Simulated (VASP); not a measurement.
# BP (F-43m) in VASP: single point with PBE

Aim: the single point of BP with PBE.

Everything below comes from runs of VASP 6.6.1. Logs are shortened: lines on timing, memory, paths and dates and some standing lists are left out, and cuts for length are marked.

### Step 1. The cell of the first run

The structure is cubic, space group F-43m (No. 216). Conventional cell: a = 4.548 Å, b = 4.548 Å, c = 4.548 Å, α = 90.00°, β = 90.00°, γ = 90.00°. B (site symmetry -43m) has 4 P at 1.97 Å within 2.6 Å. Within 2.6 Å of P (site symmetry -43m) lie 4 B at 1.97 Å.

### Step 2. Single point, PBE, non-collinear spin, zero start, spin-orbit coupling

Contents of INCAR:

```
PREC     = Accurate       # precision mode
ENCUT    = 500            # plane-wave cutoff, eV
EDIFF    = 1E-6           # SCF threshold, eV
ISMEAR   = 0              # smearing method
SIGMA    = 0.02           # smearing width, eV
LREAL    = False          # projectors in reciprocal space
LASPH    = True           # aspherical terms in the spheres
NELM     = 200            # most SCF steps
ALGO     = Normal         # electronic algorithm
ISIF     = 2              # what is computed and relaxed
LWAVE    = False          # write WAVECAR
LCHARG   = True           # write CHGCAR
MAGMOM   = 0 0 0 0 0 0    # initial moments
LORBIT   = 11             # projections on sites
LSORBIT  = True           # spin-orbit coupling
GGA_COMPAT= False        
LORBMOM  = True         
GGA      = PE             # functional
LVHAR    = True         
NBANDS   = 20             # bands
```

Contents of KPOINTS:

```
regular mesh
0
Gamma
  10 10 10
```

Contents of POSCAR:

```
BP
1.0
    0.0000000000      2.2740784649      2.2740784649
    2.2740784649      0.0000000000      2.2740784649
    2.2740784649      2.2740784649      0.0000000000
B P
1 1
Direct
    0.0000000000      0.0000000000      0.0000000000
    0.2500000000      0.2500000000      0.2500000000
```

Potentials or basis: VASP PAW PBE potentials, release 64 (B, P).

Launch:

```sh
cat potpaw_PBE.64/B/POTCAR potpaw_PBE.64/P/POTCAR > POTCAR
mpirun -np 1 vasp_ncl > vasp.out
```

OUTCAR:

```text
PREC = Accurate
   ENCUT = 500
   EDIFF = 1E-6
   ISMEAR = 0
   LREAL = False
   LASPH = True
   NELM = 200
   ISIF = 2
   LORBIT = 11
   LSORBIT = True
   GGA = PE

 ion  position               nearest neighbor table
   1  0.000  0.000  0.000-   2 1.97   2 1.97   2 1.97   2 1.97
   2  0.250  0.250  0.250-   1 1.97   1 1.97   1 1.97   1 1.97

  LATTYP: Found a face centered cubic cell.
 ALAT       =     4.5481569298

  Lattice vectors:

 A1 = (   0.0000000000,   2.2740784649,   2.2740784649)
 A2 = (   2.2740784649,   0.0000000000,   2.2740784649)
 A3 = (   2.2740784649,   2.2740784649,   0.0000000000)

Analysis of symmetry for initial positions (statically):
=====================================================================
 Subroutine PRICEL returns:
 Original cell was already a primitive cell.

 Routine SETGRP: Setting up the symmetry group for a
 face centered cubic supercell.

 Subroutine GETGRP returns: Found 24 space group operations
 (whereof 24 operations were pure point group operations)
 out of a pool of 48 trial point group operations.

The static configuration has the point symmetry T_d .

Analysis of symmetry for dynamics (positions and initial velocities):
=====================================================================
 Subroutine PRICEL returns:
 Original cell was already a primitive cell.

 Routine SETGRP: Setting up the symmetry group for a
 face centered cubic supercell.

 Subroutine GETGRP returns: Found 24 space group operations
 (whereof 24 operations were pure point group operations)
 out of a pool of 48 trial point group operations.

The dynamic configuration has the point symmetry T_d .

Analysis of structural, dynamic, and magnetic symmetry:
=====================================================================
 Subroutine PRICEL returns:
 Original cell was already a primitive cell.

 Routine SETGRP: Setting up the symmetry group for a
 face centered cubic supercell.

 Subroutine GETGRP returns: Found 24 space group operations
 (whereof 24 operations were pure point group operations)
 out of a pool of 48 trial point group operations.

The overall configuration has the point symmetry T_d .

 Subroutine INISYM returns: Found 24 space group operations
 (whereof 24 operations are pure point group operations),
 and found     1 'primitive' translations

----------------------------------------------------------------------------------------

                                     Primitive cell

  volume of cell :      23.5205

  direct lattice vectors                    reciprocal lattice vectors
     0.000000000  2.274078465  2.274078465    -0.219869282  0.219869282  0.219869282
     2.274078465  0.000000000  2.274078465     0.219869282 -0.219869282  0.219869282
     2.274078465  2.274078465  0.000000000     0.219869282  0.219869282 -0.219869282

  length of vectors
     3.216032607  3.216032607  3.216032607     0.380824768  0.380824768  0.380824768

  position of ions in fractional coordinates (direct lattice)
     0.000000000  0.000000000  0.000000000
     0.250000000  0.250000000  0.250000000

  ion indices of the primitive-cell ions
   primitive index   ion index
                 1           1
                 2           2

----------------------------------------------------------------------------------------

 KPOINTS: regular mesh

Automatic generation of k-mesh.
 Grid dimensions read from file:
 generate k-points for:   10   10   10

 Generating k-lattice:

  Cartesian coordinates                     Fractional coordinates (reciprocal lattice)
    -0.021986928  0.021986928  0.021986928     0.100000000  0.000000000  0.000000000
     0.021986928 -0.021986928  0.021986928     0.000000000  0.100000000  0.000000000
     0.021986928  0.021986928 -0.021986928     0.000000000  0.000000000  0.100000000

  Length of vectors
[... 93 lines left out ...]

 number of electron       8.0000000 magnetization      -0.0000000      0.0000000      0.0000000

 number of electron       8.0000000 magnetization       0.0000000     -0.0000000     -0.0000000

 number of electron       8.0000000 magnetization      -0.0000000     -0.0000000     -0.0000000

 Free energy of the ion-electron system (eV)
  ---------------------------------------------------
  ext. energy  EPLUGINS =         0.00000000
  ---------------------------------------------------
  free energy    TOTEN  =       -12.93094873 eV

  energy without entropy =      -12.93094873  energy(sigma->0) =      -12.93094873

 E-fermi :   7.5434     XC(G=0): -10.8784

 val. band max:        7.3672208692   @ k =   0.0000   0.0000   0.0000
 cond. band min:       8.6021079717   @ k =   0.4000   0.4000   0.0000
 fundamental gap:      1.2348871026
 Fermi energy:         7.5434464801

 k-point     1 :       0.0000    0.0000    0.0000
  band No.  band energies     occupation
      1      -8.0470      1.00000
      2      -8.0470      1.00000
      3       7.3262      1.00000
      4       7.3262      1.00000
      5       7.3672      1.00000
      6       7.3672      1.00000
[... 541 lines left out ...]
     19      19.9362      0.00000
     20      19.9378      0.00000

 [... further k-points ...]

------------------------ aborting loop because EDIFF is reached ----------------------------------------

  FORCE on cell =-STRESS in cart. coord.  units (eV):
  Direction    XX          YY          ZZ          XY          YZ          ZX
  --------------------------------------------------------------------------------------
  -------------------------------------------------------------------------------------
  Total       -0.0276608     -0.0276608     -0.0276608      0.0000000      0.0000000     -0.0000000
  in kB       -1.8842067     -1.8842067     -1.8842067      0.0000000      0.0000000     -0.0000000
  external PRESSURE =      -1.8842067 kB  Pullay stress =       0.0000000 kB

 VOLUME and BASIS-vectors are now :
 -----------------------------------------------------------------------------
  energy-cutoff  :      500.00
  volume of cell :       23.52
      direct lattice vectors                 reciprocal lattice vectors
     0.000000000  2.274078465  2.274078465    -0.219869282  0.219869282  0.219869282
     2.274078465  0.000000000  2.274078465     0.219869282 -0.219869282  0.219869282
     2.274078465  2.274078465  0.000000000     0.219869282  0.219869282 -0.219869282

 POSITION                                       TOTAL-FORCE (eV/Angst)
 -----------------------------------------------------------------------------------
      0.00000      0.00000      0.00000         0.000000      0.000000      0.000000
      1.13704      1.13704      1.13704        -0.000000     -0.000000     -0.000000
 -----------------------------------------------------------------------------------
    total drift:                                0.000000      0.000000      0.000000

  FREE ENERGIE OF THE ION-ELECTRON SYSTEM (eV)
  ---------------------------------------------------
  free  energy   TOTEN  =       -12.9309487336 eV

  energy  without entropy=      -12.9309487336  energy(sigma->0) =      -12.93094873

 orbital moment (x)

 # of ion     p       tot
 --------------------------------
  1        -0.000  -0.000
  2         0.000   0.000
 --------------------------------
            0.000   0.000

 orbital moment (y)

 # of ion     p       tot
 --------------------------------
  1         0.000   0.000
  2         0.000   0.000
 --------------------------------
            0.000   0.000

 orbital moment (z)

 # of ion     p       tot
 --------------------------------
  1         0.000   0.000
  2         0.000   0.000
 --------------------------------
            0.000   0.000

 Spin-Orbit-Coupling matrix elements

 Ion:    1  E_soc:     -0.0000040
 l=   1
     0.0000000    -0.0000007    -0.0000007
    -0.0000007     0.0000000    -0.0000007
    -0.0000007    -0.0000007     0.0000000
 l=   2
     0.0000000     0.0000000     0.0000000     0.0000000     0.0000000
     0.0000000     0.0000000     0.0000000     0.0000000     0.0000000
     0.0000000     0.0000000     0.0000000     0.0000000     0.0000000
     0.0000000     0.0000000     0.0000000     0.0000000     0.0000000
     0.0000000     0.0000000     0.0000000     0.0000000     0.0000000
 l=   3
     0.0000000     0.0000000     0.0000000     0.0000000     0.0000000     0.0000000     0.0000000
     0.0000000     0.0000000     0.0000000     0.0000000     0.0000000     0.0000000     0.0000000
     0.0000000     0.0000000     0.0000000     0.0000000     0.0000000     0.0000000     0.0000000
     0.0000000     0.0000000     0.0000000     0.0000000     0.0000000     0.0000000     0.0000000
     0.0000000     0.0000000     0.0000000     0.0000000     0.0000000     0.0000000     0.0000000
     0.0000000     0.0000000     0.0000000     0.0000000     0.0000000     0.0000000     0.0000000
     0.0000000     0.0000000     0.0000000     0.0000000     0.0000000     0.0000000     0.0000000

 Ion:    2  E_soc:     -0.0007390
 l=   1
     0.0000000    -0.0001232    -0.0001232
    -0.0001232     0.0000000    -0.0001232
    -0.0001232    -0.0001232     0.0000000
 l=   2
     0.0000000     0.0000000     0.0000000     0.0000000     0.0000000
     0.0000000     0.0000000     0.0000000     0.0000000     0.0000000
     0.0000000     0.0000000     0.0000000     0.0000000     0.0000000
     0.0000000     0.0000000     0.0000000     0.0000000     0.0000000
     0.0000000     0.0000000     0.0000000     0.0000000     0.0000000
 l=   3
     0.0000000     0.0000000     0.0000000     0.0000000     0.0000000     0.0000000     0.0000000
     0.0000000     0.0000000     0.0000000     0.0000000     0.0000000     0.0000000     0.0000000
     0.0000000     0.0000000     0.0000000     0.0000000     0.0000000     0.0000000     0.0000000
     0.0000000     0.0000000     0.0000000     0.0000000     0.0000000     0.0000000     0.0000000
     0.0000000     0.0000000     0.0000000     0.0000000     0.0000000     0.0000000     0.0000000
     0.0000000     0.0000000     0.0000000     0.0000000     0.0000000     0.0000000     0.0000000
     0.0000000     0.0000000     0.0000000     0.0000000     0.0000000     0.0000000     0.0000000

 total charge

# of ion       s       p       d       tot
------------------------------------------
    1        0.666   1.266   0.000   1.932
    2        0.992   1.573   0.000   2.565
--------------------------------------------------
tot          1.658   2.838   0.000   4.497

 magnetization (x)

# of ion       s       p       d       tot
------------------------------------------
    1       -0.000  -0.000   0.000  -0.000
    2       -0.000   0.000   0.000   0.000
--------------------------------------------------
tot         -0.000  -0.000   0.000  -0.000

 magnetization (y)

# of ion       s       p       d       tot
------------------------------------------
    1       -0.000   0.000   0.000   0.000
    2       -0.000   0.000   0.000  -0.000
--------------------------------------------------
tot         -0.000   0.000   0.000   0.000

 magnetization (z)

# of ion       s       p       d       tot
------------------------------------------
    1        0.000  -0.000   0.000  -0.000
    2        0.000  -0.000   0.000  -0.000
--------------------------------------------------
tot          0.000  -0.000   0.000  -0.000
```

Wall time 83 s (1 thread of Intel Xeon 8481C, shared host); peak memory 0.21 GiB.

Results:

- Free energy: -12.9309 eV
- Pressure: -0.2 GPa
- Net moment: 0.00 μB per cell
- Valence electrons inside the program's atomic spheres: B 1.93; P 2.56

Moments on the atoms (μB; x, y, z):
```
B   0.00 0.00 0.00
P   0.00 0.00 0.00
```
